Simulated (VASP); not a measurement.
# KTaO3 in VASP: a series of runs, part 2 of 3

VASP 6.6.1. Earlier steps stand in the parts before.

## 4. Electric field gradients, LDA (zz strain of +3 %)

Input file INCAR:

```
SYSTEM = KTaO3
  ALGO = Normal
  EDIFF = 1E-8
  ENCUT = 520
  GGA_COMPAT = .FALSE.
  ISIF = 2
  ISMEAR = -1
  LASPH = .TRUE.
  LCHARG = .FALSE.
  LEFG = .TRUE.
  LREAL = .FALSE.
  LWAVE = .FALSE.
  NBANDS = 27
  NELM = 120
  PREC = Accurate
  SIGMA = 0.01
```

Input file KPOINTS:

```
k-points
0
G
  5 5 5
  0 0 0
```

Input file POSCAR:

```
KTaO3
1.0
    3.9883000000      0.0000000000      0.0000000000
    0.0000000000      3.9883000000      0.0000000000
    0.0000000000      0.0000000000      4.1079490000
K Ta O
1 1 3
Direct
    0.5000000000      0.5000000000      0.5000000000
    0.0000000000      0.0000000000      0.0000000000
    0.5000000000      0.0000000000      0.0000000000
    0.0000000000      0.5000000000      0.0000000000
    0.0000000000      0.0000000000      0.5000000000
```

Potentials or basis: VASP PAW LDA potentials, release 64 (K_sv, Ta_pv, O).

On the command line:

```bash
$ cat potpaw_LDA.64/K_sv/POTCAR potpaw_LDA.64/Ta_pv/POTCAR potpaw_LDA.64/O/POTCAR > POTCAR
$ mpirun -np 1 vasp_std > vasp.out
```

OUTCAR:

```text
SYSTEM = KTaO3
   EDIFF = 1E-8
   ENCUT = 520
   ISIF = 2
   ISMEAR = -1
   LASPH = .TRUE.
   LREAL = .FALSE.
   NELM = 120
   PREC = Accurate

 ion  position               nearest neighbor table
   1  0.500  0.500  0.500-   5 2.82   5 2.82   5 2.82   5 2.82   4 2.86   3 2.86   4 2.86   3 2.86
                             4 2.86   3 2.86   4 2.86   3 2.86   2 3.49   2 3.49   2 3.49   2 3.49
   2  0.000  0.000  0.000-   3 1.99   4 1.99   4 1.99   3 1.99   5 2.05   5 2.05   1 3.49   1 3.49
                             1 3.49   1 3.49   1 3.49   1 3.49   1 3.49   1 3.49
   3  0.500  0.000  0.000-   2 1.99   2 1.99   1 2.86   1 2.86   1 2.86   1 2.86
   4  0.000  0.500  0.000-   2 1.99   2 1.99   1 2.86   1 2.86   1 2.86   1 2.86
   5  0.000  0.000  0.500-   2 2.05   2 2.05   1 2.82   1 2.82   1 2.82   1 2.82

  LATTYP: Found a simple tetragonal cell.
 ALAT       =     3.9883000000
 C/A-ratio  =     1.0300000000

  Lattice vectors:

 A1 = (   3.9883000000,   0.0000000000,   0.0000000000)
 A2 = (   0.0000000000,   3.9883000000,   0.0000000000)
 A3 = (   0.0000000000,   0.0000000000,   4.1079490000)

Analysis of symmetry for initial positions (statically):
=====================================================================
 Subroutine PRICEL returns:
 Original cell was already a primitive cell.

 Routine SETGRP: Setting up the symmetry group for a
 simple tetragonal supercell.

 Subroutine GETGRP returns: Found 16 space group operations
 (whereof 16 operations were pure point group operations)
 out of a pool of 16 trial point group operations.

The static configuration has the point symmetry D_4h.

Analysis of symmetry for dynamics (positions and initial velocities):
=====================================================================
 Subroutine PRICEL returns:
 Original cell was already a primitive cell.

 Routine SETGRP: Setting up the symmetry group for a
 simple tetragonal supercell.

 Subroutine GETGRP returns: Found 16 space group operations
 (whereof 16 operations were pure point group operations)
 out of a pool of 16 trial point group operations.

The dynamic configuration has the point symmetry D_4h.

 Subroutine INISYM returns: Found 16 space group operations
 (whereof 16 operations are pure point group operations),
 and found     1 'primitive' translations

----------------------------------------------------------------------------------------

                                     Primitive cell

  volume of cell :      65.3432

  direct lattice vectors                    reciprocal lattice vectors
     3.988300000  0.000000000  0.000000000     0.250733395  0.000000000  0.000000000
     0.000000000  3.988300000  0.000000000     0.000000000  0.250733395  0.000000000
     0.000000000  0.000000000  4.107949000     0.000000000  0.000000000  0.243430481

  length of vectors
     3.988300000  3.988300000  4.107949000     0.250733395  0.250733395  0.243430481

  position of ions in fractional coordinates (direct lattice)
     0.500000000  0.500000000  0.500000000
     0.000000000  0.000000000  0.000000000
     0.500000000  0.000000000  0.000000000
     0.000000000  0.500000000  0.000000000
[... 94 lines left out ...]
     AMIX_MAG =   1.60;   BMIX_MAG =  1.00
  volume/ion in A,a.u.               =      13.07        88.19
  Fermi-wavevector in a.u.,A,eV,Ry     =   1.366477  2.582268 25.405623  1.867261
  Thomas-Fermi vector in A             =   2.492615
   LORBIT       =      0    0 simple, 1 ext, 2 COOP (PROOUT), +10 PAW based schemes
   GGA     = CA    functional components
   LHFCALC =     F    Hartree Fock is set to
   AEXX    =    0.0000 exact exchange contribution
   IVDW    =     0    specifies the selected vdW correction
   LEPSILON=     F    determine dielectric tensor
   LRPA    =     F    only Hartree local field effects (RPA)
 non-spin polarized calculation
  energy-cutoff  :      520.00
  volume of cell :       65.34
 maximum number of plane-waves:      1787
 NGX is ok and might be reduce to    30

 number of electron      37.9999989 magnetization

 Free energy of the ion-electron system (eV)
  ---------------------------------------------------
  ext. energy  EPLUGINS =         0.00000000
  ---------------------------------------------------
  free energy    TOTEN  =       -44.91459351 eV

  energy without entropy =      -44.91459351  energy(sigma->0) =      -44.91459351

 E-fermi :   1.5177     XC(G=0): -11.2787

 val. band max:        1.2193951511   @ k =   0.4000   0.4000   0.4000
 cond. band min:       3.2624686898   @ k =   0.0000   0.0000   0.0000
 fundamental gap:      2.0430735387
 Fermi energy:         1.5177011030

 k-point     1 :       0.0000    0.0000    0.0000
  band No.  band energies     occupation
      1     -32.7419      2.00000
      2     -32.7419      2.00000
      3     -32.7007      2.00000
      4     -25.5734      2.00000
      5     -15.8819      2.00000
      6     -15.2434      2.00000
[... 529 lines left out ...]
     26      12.0343      0.00000
     27      12.5335      0.00000

------------------------ aborting loop because EDIFF is reached ----------------------------------------

  FORCE on cell =-STRESS in cart. coord.  units (eV):
  Direction    XX          YY          ZZ          XY          YZ          ZX
  --------------------------------------------------------------------------------------
  -------------------------------------------------------------------------------------
  Total       -2.6405053     -2.6405053     -6.4484046      0.0000000     -0.0000000      0.0000000
  in kB      -64.7436149    -64.7436149   -158.1110353      0.0000000     -0.0000000      0.0000000
  external PRESSURE =     -95.8660884 kB  Pullay stress =       0.0000000 kB

 VOLUME and BASIS-vectors are now :
 -----------------------------------------------------------------------------
  energy-cutoff  :      520.00
  volume of cell :       65.34
      direct lattice vectors                 reciprocal lattice vectors
     3.988300000  0.000000000  0.000000000     0.250733395  0.000000000  0.000000000
     0.000000000  3.988300000  0.000000000     0.000000000  0.250733395  0.000000000
     0.000000000  0.000000000  4.107949000     0.000000000  0.000000000  0.243430481

 POSITION                                       TOTAL-FORCE (eV/Angst)
 -----------------------------------------------------------------------------------
      1.99415      1.99415      2.05397         0.000000      0.000000      0.000000
      0.00000      0.00000      0.00000         0.000000      0.000000      0.000000
      1.99415      0.00000      0.00000         0.000000      0.000000      0.000000
      0.00000      1.99415      0.00000         0.000000      0.000000      0.000000
      0.00000      0.00000      2.05397         0.000000      0.000000      0.000000
 -----------------------------------------------------------------------------------
    total drift:                                0.000000     -0.000000      0.000000

  FREE ENERGIE OF THE ION-ELECTRON SYSTEM (eV)
  ---------------------------------------------------
  free  energy   TOTEN  =       -44.9145935062 eV

  energy  without entropy=      -44.9145935062  energy(sigma->0) =      -44.91459351

 Electric field gradients (V/A^2)
---------------------------------------------------------------------
 ion       V_xx      V_yy      V_zz      V_xy      V_xz      V_yz
---------------------------------------------------------------------
   1      -1.671    -1.671     3.342     0.000     0.000    -0.000
   2     -76.620   -76.620   153.239    -0.000     0.000    -0.000
   3      13.085   -10.522    -2.563     0.000    -0.000     0.000
   4     -10.522    13.085    -2.563     0.000     0.000     0.000
   5     -15.426   -15.426    30.853    -0.000     0.000    -0.000
---------------------------------------------------------------------

 Electric field gradients after diagonalization (V/A^2)
 (convention: |V_zz| > |V_xx| > |V_yy|)
----------------------------------------------------------------------
 ion       V_xx      V_yy      V_zz     asymmetry (V_yy - V_xx)/ V_zz
----------------------------------------------------------------------
   1      -1.671    -1.671     3.342       0.000
   2     -76.620   -76.620   153.239       0.000
   3     -10.522    -2.563    13.085       0.608
   4     -10.522    -2.563    13.085       0.608
   5     -15.426   -15.426    30.853       0.000
----------------------------------------------------------------------

           NMR quadrupolar parameters

 Cq : quadrupolar parameter    Cq=e*Q*V_zz/h
 eta: asymmetry parameters     (V_yy - V_xx)/ V_zz
 Q  : nuclear electric quadrupole moment in mb (millibarn)
----------------------------------------------------------------------
 ion       Cq(MHz)       eta       Q (mb)
----------------------------------------------------------------------
   1       0.008       0.000       1.000
   2       0.371       0.000       1.000
   3       0.032       0.608       1.000
   4       0.032       0.608       1.000
   5       0.075       0.000       1.000
----------------------------------------------------------------------
```

Run time: 47 s. Hardware: 1 thread of Intel Xeon (Emerald Rapids), shared host; peak memory 0.17 GiB.

Results:

| Property | Result |
| --- | --- |
| Free energy | -44.9146 eV |
| Pressure | -9.6 GPa |
| Band gap on the k mesh | 2.04 eV (least direct gap 2.55 eV) |
| Largest electric field gradient by atom | K +3.3; Ta +153.2; O +13.1, +30.9 (each value once) V/Å² |

Stress tensor (GPa, compression positive):
```
 -6.47   0.00   0.00
  0.00  -6.47   0.00
  0.00   0.00 -15.81
```

Levels at points of the mesh, in eV from the valence-band top:
```csv
k point,band 17,band 18,band 19,band 20,band 21,band 22
"(0.00, 0.00, 0.00)",-0.55,-0.50,-0.50,2.04,2.04,2.08
```

Electric field gradients, principal values (V/Å²):
```csv
atom,least,middle,greatest (by size)
1 K,-1.671,-1.671,3.342
2 Ta,-76.620,-76.620,153.239
3 O,-2.563,-10.522,13.085
4 O,-2.563,-10.522,13.085
5 O,-15.426,-15.426,30.853
```

Caveat: the cell differs from its parent crystal (zz strain of +3 %); the stress differs along the axes, from -16 to -6 GPa; without QUAD_EFG the Cq values of the log hold for a quadrupole moment of 1 mb, not for the nuclei; spin-orbit coupling is left out, which moves the levels of the heavy elements. A k mesh can miss the band edges.

(Continued in part 3 of 3.)
